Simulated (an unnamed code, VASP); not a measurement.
Two plane-wave programs on WSe2

File INCAR:

```
SYSTEM = WSe2
PREC = Accurate ; ENCUT = 400
EDIFF = 1E-6 ; ISMEAR = 0
SIGMA = 0.04 ; LREAL = .FALSE.
LASPH = .TRUE. ; NELM = 120
ALGO = Normal ; ISIF = 2
LWAVE = .FALSE. ; LCHARG = .FALSE.
LDIPOL = .TRUE. ; IDIPOL = 3
DIPOL = 0.5 0.5 0.377 ; GGA = PS
IVDW = 12 ; NBANDS = 20
GGA_COMPAT = .FALSE. ; NELMDL = -8
```

Contents of KPOINTS:

```
Automatic mesh
0
G
  12 12 1
  0 0 0
```

The input POSCAR:

```
WSe2
1.0
    3.1813364734      0.0000000000      0.0000000000
   -1.5906682367      2.7551182039      0.0000000000
    0.0000000000      0.0000000000     24.7600000000
Se W
2 1
Direct
    0.6666666667      0.3333333333      0.3084593066
    0.6666666667      0.3333333333      0.4458791384
    0.3333333333      0.6666666667      0.3772769911
```

Input for the unnamed code:

```yaml
crystal:
  lattice:
    - [3.1813364734, 0.0, 0.0]
    - [-1.5906682367, 2.7551182039, 0.0]
    - [0.0, 0.0, 24.76]
  atoms:
    - { symbol: Se, position: [0.6666666667, 0.3333333333, 0.3084593066] }
    - { symbol: W, position: [0.3333333333, 0.6666666667, 0.3772769911] }
    - { symbol: Se, position: [0.6666666667, 0.3333333333, 0.4458791384] }
basis:
  ecutwfc: 420
kpoints:
  mp_grid: { grid: [12, 12, 1] }
hamiltonian:
  xc: pbesol
  dispersion: d3bj
  pseudopotentials: { kind: paw, paw: { folder: soft_1 } }
scf:
  occupations: { method: gaussian, width: 0.04 }
  n_extra_bands: 7
  max_iter: 160
output:
  forces: true
  eigenvalues: true
  write_density: true
  write_potential: true
  elf: true
  volumetric_format: npy
efield:
  axis: 3
  dipole_correction: true
```

Alike in both runs: task single point; functional PBEsol; dispersion D3(BJ); k mesh 12 × 12 × 1; occupations gaussian, width 0.04 eV; no spin polarisation.

|  | VASP | unnamed code |
| --- | --- | --- |
| version | VASP 6.6.1 | unnamed code |
| potentials or method | VASP PAW PBE potentials, release 64 (Se, W_sv), cutoff 400 eV | scalar-relativistic, plane waves, PAW |
| valence electrons in the cell | 26 | 46 |

The unnamed code gave:

| Quantity | Value |
| --- | --- |
| gap on the k mesh at the Fermi level (eV) | 1.55 |
| least direct gap on the mesh (eV) | 2.09 |
| rms of the force components (eV/Å) | 0.042 |

**Question.** Which values does VASP return?

**Answer.** gap on the k mesh at the Fermi level (eV): 1.55; least direct gap on the mesh (eV): 2.08; rms of the force components (eV/Å): 0.066.

VASP's potentials were made for PBE, not for PBEsol, and the unnamed code warns of the same on its side. VASP's potentials hold 26 valence electrons a cell and the unnamed code's 46, so a difference there can come from the potentials and not from the codes.

Neither program's run includes spin-orbit coupling.

Run times:

|  | unnamed code | VASP |
| --- | --- | --- |
| wall time | 14 s | not given |
| run on | 2 threads | 1 core |
| processor | Intel Xeon Platinum 8259CL (Skylake/Cascade Lake) | AMD EPYC 7R13 |
| launch command | `dft run input.yaml --threads 2 --pin off --max-ram 5120MiB --backend cpu --events-out ev --progress --plain --runs-dir out` | `mpirun -np 1 vasp_std > vasp.out` |

Each time is that of a single run on a host shared with other jobs, which can slow it. A time includes anything else that the run computed. The unnamed code was a development build.
